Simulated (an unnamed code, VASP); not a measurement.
# ZrH3 in VASP and in the unnamed code

```
Zr H
1.0
     3.06891    0.00000    0.00000
     0.00000    3.06891    0.00000
     0.00000    0.00000    3.06891
Zr H
1 3
Direct
  0.00000 0.00000 0.00000
  0.00000 0.50000 0.50000
  0.50000 0.00000 0.50000
  0.50000 0.50000 0.00000
```

Alike in both runs: functional LDA; k mesh 14 × 14 × 14; occupations methfessel-paxton of order 1, width 0.1 eV; no spin polarisation.

The unnamed code relaxed the structure, and its values are those at the end. VASP's run is a single point on that final structure, the one shown.

```csv
,VASP,unnamed code
version,VASP 6.6.1,unnamed code
potentials or method,"VASP PAW LDA potentials, release 64 (Zr_sv, H), cutoff 500 eV","plane waves, PAW"
valence electrons in the cell,15,15
```

```csv
,VASP,unnamed code,unnamed code less VASP
pressure (GPa),0.1,0.0,-0.10
```

LDA's correlation is that of Perdew and Zunger in VASP and of Perdew and Wang (1992) in the unnamed code.
